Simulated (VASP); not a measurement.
A run of VASP 6.6.1 is set up as follows.

Contents of INCAR:

```
SYSTEM = C
PREC = Accurate
ENCUT = 600
EDIFF = 1E-6
ISMEAR = 0
SIGMA = 0.1
LREAL = .FALSE.
LASPH = .TRUE.
NELM = 100
ALGO = Normal
ISIF = 3
LWAVE = .FALSE.
LCHARG = .FALSE.
GGA = PS
IBRION = 2
NSW = 100
EDIFFG = -0.01
```

The input KPOINTS:

```
regular mesh
0
G
  30 30 16
  0 0 0
```

The input POSCAR:

```
C
1.0
    2.0629345695      0.0000000000      0.0000000000
   -1.0314672847      1.7865537435      0.0000000000
    0.0000000000      0.0000000000      3.6453574585
C
2
Direct
    0.3333333333      0.6666666667      0.2500000000
    0.6666666667      0.3333333333      0.7500000000
```

Potentials or basis: VASP PAW PBE potentials, release 64 (C).

Launch:

```console
$ cat potpaw_PBE.64/C/POTCAR > POTCAR
$ mpirun -np 1 vasp_std > vasp.out
```

Q: What does it give for the space group after relaxing (to 0.1 Å)?

A: P6_3/mmc (No. 194).

Q: Estimate the relaxed volume.

A: 6.78 Å³/atom.

Q: What does it give for the band gap on the k mesh?

A: Zero (bands 4 and 5 overlap by 3.07 eV).

Q: Predict the relaxed cell.

A: a = 1.703 Å, b = 1.703 Å, c = 5.400 Å, α = 90.00°, β = 90.00°, γ = 120.00°.

Step by step:
| step | energy change (eV) | largest force (eV/Å) | pressure (GPa) | volume (Å³) |
| --- | --- | --- | --- | --- |
| 1 | 0.0000 | 0.0000 | -2.25 | 13.44 |
| 2 | -0.0183 | 0.0000 | 0.14 | 13.25 |
| 3 | -0.0508 | 0.0000 | 4.91 | 12.91 |
| 4 | -0.0878 | 0.0000 | 16.34 | 12.20 |
| 5 | 0.0413 | 0.0000 | 51.08 | 10.72 |
| 6 | -0.0596 | 0.0000 | 32.37 | 11.44 |
| 7 | -0.0852 | 0.0000 | 21.90 | 11.91 |
| 8 | -0.0880 | 0.0000 | 22.07 | 11.90 |
| 9 | -0.0964 | 0.0000 | 22.55 | 11.87 |
| 10 | -0.1123 | 0.0000 | 24.16 | 11.81 |
| 11 | -0.1337 | 0.0000 | 27.36 | 11.67 |
| 12 | -0.2411 | 0.0000 | 30.93 | 11.33 |
| 13 | -0.0526 | 0.0000 | 99.30 | 10.49 |
| 14 | -0.3445 | 0.0000 | 39.14 | 11.10 |
| 15 | -0.3287 | 0.0000 | 63.55 | 10.81 |
| 16 | -0.3583 | 0.0000 | 54.20 | 10.92 |
| 17 | -0.3811 | 0.0000 | 58.14 | 10.95 |
| 18 | -0.3811 | 0.0000 | 62.19 | 10.98 |
| 19 | -0.3836 | 0.0000 | 60.68 | 10.97 |
| 20 | -0.4244 | 0.0000 | 56.65 | 11.08 |
| 21 | -0.5318 | 0.0000 | 45.55 | 11.44 |
| 22 | -0.6847 | 0.0000 | 26.65 | 12.17 |
| 23 | -0.7849 | 0.0000 | -1.96 | 13.72 |
| 24 | -0.7858 | 0.0000 | -0.01 | 13.58 |
| 25 | -0.7857 | 0.0000 | 0.83 | 13.53 |
| 26 | -0.7857 | 0.0000 | 0.75 | 13.53 |
| 27 | -0.7857 | 0.0000 | 0.65 | 13.53 |
| 28 | -0.7858 | 0.0000 | 0.43 | 13.54 |
| 29 | -0.7858 | 0.0000 | 0.02 | 13.56 |

Caveat: a cell axis changed by over 15 % at a fixed basis, so the end point is rough; the PAW data sets were made with another functional, which shifts forces and pressure a little.

Time and hardware: the PBEsol cell relaxation behind this (2 atoms in its input) took 9.4 min (wall time) on one MPI rank of Intel Xeon 8259CL. The host was shared, so the time is rough.
